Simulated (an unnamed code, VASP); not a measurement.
**TaN in VASP and in the unnamed code**

```
Ta N
1.0
     0.00000    2.17384    2.17384
     2.17384    0.00000    2.17384
     2.17384    2.17384    0.00000
Ta N
1 1
Direct
  0.49783 0.50217 0.50217
  0.02806 0.97194 0.97194
```

Change from the starting cell: mode 4 frozen in at -0.122 Å and mode 6 at +0.000 Å (largest displacements).

Alike in both runs: task single point; functional LDA; k mesh 18 × 18 × 18; occupations gaussian, width 0.15 eV; no spin polarisation.

|  | VASP | unnamed code |
| --- | --- | --- |
| version | VASP 6.6.1 | unnamed code |
| potentials or method | VASP PAW LDA potentials, release 64 (Ta_sv_GW, N), cutoff 600 eV | scalar-relativistic, plane waves, PAW |
| valence electrons in the cell | 18 | 18 |

```csv
,VASP,unnamed code,unnamed code less VASP
gap on the k mesh at the Fermi level (eV),none,none,-
pressure (GPa),4.6,3.2,-1.44
"traceless stress, the component that is largest in VASP (GPa)",6.37,6.30,-0.070
rms of the force components (eV/Å),0.766,0.754,-0.0118
```

LDA's correlation is that of Perdew and Zunger in VASP and of Perdew and Wang (1992) in the unnamed code. Atom by atom the forces differ by 0.012 eV/Å (rms over components). A gap of «none» marks a metal or a gap that the smearing closes.

Neither program's run includes spin-orbit coupling.

Cost of the runs:

|  | VASP | unnamed code |
| --- | --- | --- |
| wall time | not given | 21 s |
| run on | 1 core | 1 thread |
| processor | Intel Xeon 6975P-C (Granite Rapids) | AMD EPYC 7R43 (Zen 3) |
| launch command | `mpirun -np 1 vasp_std > vasp.out` | `dft run input.yaml --threads 1 --pin off --max-ram 2048MiB --backend cpu --events-out ev --progress --plain --runs-dir out` |

Each time is that of a single run on a host shared with other jobs, which can slow it. A run may also have computed things that aren't shown. The unnamed code was a development build. These times show the scale of the cost.
